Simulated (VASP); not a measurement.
Ce3GaI3: single point with r2SCAN+U

The system is Ce3GaI3.

```
Ce Ga I
1.0
     6.39739    0.00000    0.00000
     0.00000    6.39739    0.00000
     0.00000    0.00000    6.39739
Ce Ga I
3 1 3
Direct
  0.50000 0.50000 0.00000
  0.00000 0.50000 0.50000
  0.50000 0.00000 0.50000
  0.50000 0.50000 0.50000
  0.50000 0.00000 0.00000
  0.00000 0.50000 0.00000
  0.00000 0.00000 0.50000
```

```json
{
  "Program": "VASP 6.6.1",
  "Task": "single point",
  "Functional": "r2SCAN",
  "Potentials or basis": "VASP PAW PBE potentials, release 64 (Ce, Ga_d, I)",
  "Cutoff": "520 eV",
  "k mesh": "3 × 3 × 3",
  "Occupations": "gaussian, width 0.0481 eV",
  "Spin": "no spin polarisation",
  "Hubbard terms": "Ce f U = 2.0 eV",
  "Dipole correction": "no",
  "Further INCAR settings": "ALGO = Normal; EDIFF = 1e-07; NBANDS = 44"
}
```

* Pressure: -2.5 GPa
* Band gap on the k mesh: zero (bands 35 and 36 overlap by 0.17 eV)

Levels at points of the mesh, in eV from the Fermi level:
```tsv
k point	band 32	band 33	band 34	band 35	band 36	band 37	band 38	band 39	band 40	band 41
(0.00, 0.00, 0.00)	-0.99	-0.99	-0.18	-0.18	-0.18	0.19	0.19	0.19	0.50	0.66
```

Eigenvalues of the final occupation matrices:
| site | spin | trace | eigenvalues |
| --- | --- | --- | --- |
| site 1 f | 1 | 0.52 | 0.01 0.01 0.01 0.01 0.01 0.24 0.24 |
| site 1 f | 2 | 0.52 | 0.01 0.01 0.01 0.01 0.01 0.24 0.24 |
| site 2 f | 1 | 0.52 | 0.01 0.01 0.01 0.01 0.01 0.24 0.24 |
| site 2 f | 2 | 0.52 | 0.01 0.01 0.01 0.01 0.01 0.24 0.24 |
| site 3 f | 1 | 0.52 | 0.01 0.01 0.01 0.01 0.01 0.24 0.24 |
| site 3 f | 2 | 0.52 | 0.01 0.01 0.01 0.01 0.01 0.24 0.24 |

Wall time 22 min on 1 thread of Intel Xeon 8259CL, with other jobs on the host, peak memory 0.39 GiB.

Caveat: the PAW data sets were made with another functional, which shifts forces and pressure a little; spin-orbit coupling is left out, which moves the levels of the heavy elements; the run has no spin polarisation; U without spin polarisation on a metal has little footing. Spin polarisation is off, so any magnetic state and its effect on volume and gap are missing.
